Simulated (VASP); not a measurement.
# BAs in VASP: single point with PBEsol+D4

Aim: the single point of BAs with PBEsol+D4.

Everything below comes from runs of VASP 6.6.1. Logs are shortened: lines on timing, memory, paths and dates and some standing lists are left out, and cuts for length are marked.

### Step 1. The cell of the first run

The cell holds a slab with vacuum, 2 atoms: a = 3.303 Å, b = 3.303 Å, c = 21.560 Å, α = 90.00°, β = 90.00°, γ = 120.00°.

### Step 2. Single point, PBEsol+D4

INCAR reads:

```
SYSTEM = BAs
ALGO = Normal ; DIPOL = 0.5 0.5 0.662
EDIFF = 1E-6 ; ENCUT = 420
GGA = PS ; GGA_COMPAT = .False.
IDIPOL = 3 ; ISIF = 2
ISMEAR = 0 ; IVDW = 13
LASPH = .True. ; LCHARG = .False.
LDIPOL = .True. ; LREAL = .False.
LWAVE = .False. ; NBANDS = 11
NELM = 120 ; NELMDL = -8
PREC = Accurate ; SIGMA = 0.04
```

KPOINTS reads:

```
k-points
0
Gamma
  12 12 1
  0 0 0
```

POSCAR reads:

```
BAs
1.0
    3.3030855975      0.0000000000      0.0000000000
   -1.6515427988      2.8605560383      0.0000000000
    0.0000000000      0.0000000000     21.5600000000
B As
1 1
Direct
    0.3333333333      0.6666666667      0.6619956413
    0.6666666667      0.3333333333      0.6611450139
```

Potentials or basis: VASP PAW PBE potentials, release 64 (B, As).

The run is started by

```sh
cat potpaw_PBE.64/B/POTCAR potpaw_PBE.64/As/POTCAR > POTCAR
mpirun -np 1 vasp_std > vasp.out
```

OUTCAR:

```text
SYSTEM = BAs
   EDIFF = 1E-6
   ENCUT = 420
   GGA = PS
   ISIF = 2
   ISMEAR = 0
   IVDW = 13
   LASPH = .True.
   LREAL = .False.
   NELM = 120
   NELMDL = -8
   PREC = Accurate

 ion  position               nearest neighbor table
   1  0.333  0.667  0.662-   2 1.91   2 1.91   2 1.91
   2  0.667  0.333  0.661-   1 1.91   1 1.91   1 1.91

  LATTYP: Found a hexagonal cell.
 ALAT       =     3.3030855975
 C/A-ratio  =     6.5272301803

  Lattice vectors:

 A1 = (   3.3030855975,   0.0000000000,   0.0000000000)
 A2 = (  -1.6515427988,   2.8605560383,   0.0000000000)
 A3 = (   0.0000000000,   0.0000000000,  21.5600000000)

Analysis of symmetry for initial positions (statically):
=====================================================================
 Subroutine PRICEL returns:
 Original cell was already a primitive cell.

 Routine SETGRP: Setting up the symmetry group for a
 hexagonal supercell.

 Subroutine GETGRP returns: Found  6 space group operations
 (whereof  6 operations were pure point group operations)
 out of a pool of 24 trial point group operations.

The static configuration has the point symmetry C_3v.

Analysis of symmetry for dynamics (positions and initial velocities):
=====================================================================
 Subroutine PRICEL returns:
 Original cell was already a primitive cell.

 Routine SETGRP: Setting up the symmetry group for a
 hexagonal supercell.

 Subroutine GETGRP returns: Found  6 space group operations
 (whereof  6 operations were pure point group operations)
 out of a pool of 24 trial point group operations.

The dynamic configuration has the point symmetry C_3v.

 Subroutine INISYM returns: Found  6 space group operations
 (whereof  6 operations are pure point group operations),
 and found     1 'primitive' translations

----------------------------------------------------------------------------------------

                                     Primitive cell

  volume of cell :     203.7131

  direct lattice vectors                    reciprocal lattice vectors
     3.303085597  0.000000000  0.000000000     0.302747225  0.174791192  0.000000000
    -1.651542799  2.860556038  0.000000000     0.000000000  0.349582384  0.000000000
     0.000000000  0.000000000 21.560000000     0.000000000  0.000000000  0.046382189

  length of vectors
     3.303085597  3.303085598 21.560000000     0.349582384  0.349582384  0.046382189

  position of ions in fractional coordinates (direct lattice)
     0.333333333  0.666666667  0.661995641
     0.666666667  0.333333333  0.661145014

  ion indices of the primitive-cell ions
   primitive index   ion index
                 1           1
                 2           2

----------------------------------------------------------------------------------------

 KPOINTS: k-points

Automatic generation of k-mesh.
 Grid dimensions read from file:
 generate k-points for:   12   12    1

 Generating k-lattice:

  Cartesian coordinates                     Fractional coordinates (reciprocal lattice)
     0.025228935  0.014565933  0.000000000     0.083333333  0.000000000  0.000000000
     0.000000000  0.029131865  0.000000000     0.000000000  0.083333333  0.000000000
     0.000000000  0.000000000  0.046382189     0.000000000  0.000000000  1.000000000

  Length of vectors
     0.029131865  0.029131865  0.046382189

  Shift w.r.t. Gamma in fractional coordinates (k-lattice)
     0.000000000  0.000000000  0.000000000

 Subroutine IBZKPT returns following result:
 ===========================================

 Found     19 irreducible k-points:

 Following reciprocal coordinates:
            Coordinates               Weight
  0.000000  0.000000  0.000000      1.000000
  0.083333  0.000000  0.000000      6.000000
  0.166667  0.000000  0.000000      6.000000
  0.250000 -0.000000  0.000000      6.000000
  0.333333  0.000000  0.000000      6.000000
  0.416667 -0.000000  0.000000      6.000000
[... 11 lines left out ...]
  0.333333  0.250000  0.000000     12.000000
  0.333333  0.333333  0.000000      2.000000
   k-points           NKPTS =     19   k-points in BZ     NKDIM =     19   number of bands    NBANDS=     11
   number of dos      NEDOS =    301   number of ions     NIONS =      2
   total plane-waves  NPLWV =  82944
   dimension x,y,z NGX =    24 NGY =   24 NGZ =  144
   dimension x,y,z NGXF=    48 NGYF=   48 NGZF=  288
   ions per type =               1   1
   NGX,Y,Z   is equivalent  to a cutoff of  12.08, 12.08, 11.10 a.u.
   NGXF,Y,Z  is equivalent  to a cutoff of  24.16, 24.16, 22.21 a.u.
 SYSTEM =  BAs
   PREC   = accura    normal or accurate (medium, high low for compatibility)
   ISTART =      0    job   : 0-new  1-cont  2-samecut
   ICHARG =      2    charge: 1-file 2-atom 10-const
   ISPIN  =      1    spin polarized calculation?
   LNONCOLLINEAR =      F non collinear calculations
   LSORBIT =      F    spin-orbit coupling
   LASPH  =      T    aspherical Exc in radial PAW
   ENCUT  =  420.0 eV  30.87 Ry    5.56 a.u.   5.52  5.52 36.03*2*pi/ulx,y,z
   NELM   =    120;   NELMIN=  2; NELMDL= -8     # of ELM steps
   EDIFF  = 0.1E-05   stopping-criterion for ELM
   LREAL  =      F    real-space projection
   EDIFFG = 0.1E-04   stopping-criterion for IOM
   NSW    =      0    number of steps for IOM
   IBRION =     -1    ionic relax: 0-MD 1-quasi-New 2-CG
   NFREE  =      0    steps in history (QN), initial steepest desc. (CG)
   ISIF   =      2    stress and relaxation
   ISYM   =      2    0-nonsym 1-usesym 2-fastsym
   POTIM  = 0.5000    time-step for ionic-motion
   TEBEG  =    0.0;   TEEND  =   0.0 temperature during run
   PSTRESS=    0.0 pullay stress
   NELECT =       8.0000    total number of electrons
   NUPDOWN=      -1.0000    fix difference up-down
   EMIN   =  10.00;   EMAX   =-10.00  energy-range for DOS
   EFERMI =   0.00;   METHOD = LEGACY
   ISMEAR =     0;   SIGMA  =   0.04  broadening in eV -4-tet -1-fermi 0-gaus
   EFERMI_NEDOS =   21; number of points for ismear=-14 and -15
   IALGO  =     38    algorithm
   IMIX   =      4    mixing-type and parameters
     AMIX     =   0.40;   BMIX     =  1.00
     AMIX_MAG =   1.60;   BMIX_MAG =  1.00
  volume/ion in A,a.u.               =     101.86       687.36
  Fermi-wavevector in a.u.,A,eV,Ry     =   0.556457  1.051552  4.212972  0.309645
  Thomas-Fermi vector in A             =   1.590632
   LORBIT       =      0    0 simple, 1 ext, 2 COOP (PROOUT), +10 PAW based schemes
   GGA     = PS    functional components
   LHFCALC =     F    Hartree Fock is set to
   AEXX    =    0.0000 exact exchange contribution
   IVDW    =    13    specifies the selected vdW correction
   LEPSILON=     F    determine dielectric tensor
   LRPA    =     F    only Hartree local field effects (RPA)
 non-spin polarized calculation
 Gauss-broadening in eV      SIGMA  =   0.04
  energy-cutoff  :      420.00
  volume of cell :      203.71
 maximum number of plane-waves:      4057
 NGX is ok and might be reduce to    24
   NGX = 11   NGY = 11   NGZ = 73

 dipolmoment           0.000000      0.000000     -0.000001 electrons x Angstroem

 number of electron       8.0000001 magnetization

 dipolmoment           0.000000      0.000000      0.000968 electrons x Angstroem

 Free energy of the ion-electron system (eV)
  ---------------------------------------------------
  ext. energy  EPLUGINS =         0.00000000
  ---------------------------------------------------
  free energy    TOTEN  =       -11.20568893 eV

  energy without entropy =      -11.20568893  energy(sigma->0) =      -11.20568893

 E-fermi :  -3.2613     XC(G=0):  -2.0313

 val. band max:       -3.4605132857   @ k =   0.3333   0.3333   0.0000
 cond. band min:      -2.7664112689   @ k =   0.3333   0.3333   0.0000
 fundamental gap:      0.6941020168
 Fermi energy:        -3.2613390296

 k-point     1 :       0.0000    0.0000    0.0000
  band No.  band energies     occupation
      1     -17.6705      2.00000
      2      -7.7157      2.00000
      3      -4.9038      2.00000
      4      -4.9038      2.00000
      5       0.1486      0.00000
      6       1.2126      0.00000
      7       1.2419      0.00000
      8       1.4948      0.00000
      9       1.5858      0.00000
     10       1.5858      0.00000
     11       2.3345      0.00000

 k-point     2 :       0.0833    0.0000    0.0000
  band No.  band energies     occupation
      1     -17.5682      2.00000
      2      -7.5997      2.00000
      3      -5.5398      2.00000
      4      -5.1358      2.00000
      5       0.2705      0.00000
      6       1.0537      0.00000
      7       1.3368      0.00000
      8       1.6158      0.00000
      9       2.0394      0.00000
     10       2.1576      0.00000
     11       2.4566      0.00000

 k-point     3 :       0.1667    0.0000    0.0000
  band No.  band energies     occupation
      1     -17.2645      2.00000
      2      -7.2546      2.00000
      3      -6.9587      2.00000
      4      -5.6690      2.00000
      5       0.5339      0.00000
      6       0.6738      0.00000
      7       1.7009      0.00000
      8       1.9974      0.00000
      9       2.7506      0.00000
     10       3.0562      0.00000
     11       3.1237      0.00000
[... 197 lines left out ...]
 k-point    18 :       0.3333    0.2500    0.0000
  band No.  band energies     occupation
      1     -14.7195      2.00000
      2     -11.4525      2.00000
      3      -9.3811      2.00000
      4      -4.0154      2.00000
      5      -2.2440      0.00000
      6       2.8842      0.00000
      7       3.1769      0.00000
      8       4.4752      0.00000
      9       5.4148      0.00000
     10       6.0175      0.00000
     11       6.2014      0.00000

 k-point    19 :       0.3333    0.3333    0.0000
  band No.  band energies     occupation
      1     -14.5149      2.00000
      2     -11.4873      2.00000
      3      -9.8102      2.00000
      4      -3.4605      2.00000
      5      -2.7664      0.00000
      6       2.8481      0.00000
      7       3.5651      0.00000
      8       5.1813      0.00000
      9       6.0067      0.00000
     10       6.4444      0.00000
     11       7.1248      0.00000

------------------------ aborting loop because EDIFF is reached ----------------------------------------

 vacuum level on the upper side and lower side of the slab       (xc-potential included)        -0.056        -0.065

  DFT-D4 for vdW energy calculation

  Edisp (eV):   -0.15526

  FORCE on cell =-STRESS in cart. coord.  units (eV):
  Direction    XX          YY          ZZ          XY          YZ          ZX
  --------------------------------------------------------------------------------------
  -------------------------------------------------------------------------------------
  Total       2.02307     2.02307    -0.00749    -0.00000     0.00000     0.00000
  in kB      15.91118    15.91118    -0.05892    -0.00000     0.00000     0.00000
  external pressure =       10.59 kB  Pullay stress =        0.00 kB

 VOLUME and BASIS-vectors are now :
 -----------------------------------------------------------------------------
  energy-cutoff  :      420.00
  volume of cell :      203.71
      direct lattice vectors                 reciprocal lattice vectors
     3.303085597  0.000000000  0.000000000     0.302747225  0.174791192  0.000000000
    -1.651542799  2.860556038  0.000000000     0.000000000  0.349582384  0.000000000
     0.000000000  0.000000000 21.560000000     0.000000000  0.000000000  0.046382189

 POSITION                                       TOTAL-FORCE (eV/Angst)
 -----------------------------------------------------------------------------------
     -0.00000      1.90704     14.27263        -0.000000      0.000000     -0.018889
      1.65154      0.95352     14.25429         0.000000      0.000000      0.018889
 -----------------------------------------------------------------------------------
    total drift:                                0.000000     -0.000000     -0.000004

  FREE ENERGIE OF THE ION-ELECTRON SYSTEM (eV)
  ---------------------------------------------------
  free  energy   TOTEN  =       -11.3609535826 eV

  energy  without entropy=      -11.3609535826  energy(sigma->0) =      -11.36095358

 vacuum level on the upper side and lower side of the slab         1.316         1.300
```

Wall time 49 s (1 thread of Intel Xeon (Emerald Rapids), shared host); peak memory 0.27 GiB.

Results:

- Free energy: -11.3610 eV
- Largest force: 0.019 eV/Å
- Band gap on the k mesh: 0.69 eV
- Dispersion energy per atom: -0.078 eV

Forces in eV/Å, atoms in the order of the input:
```
B    0.000  0.000 -0.019
As   0.000  0.000  0.019
```

Caveat: semilocal functionals underestimate gaps, and a narrow one can read as zero; the PAW data sets were made with another functional, which shifts forces and pressure a little.
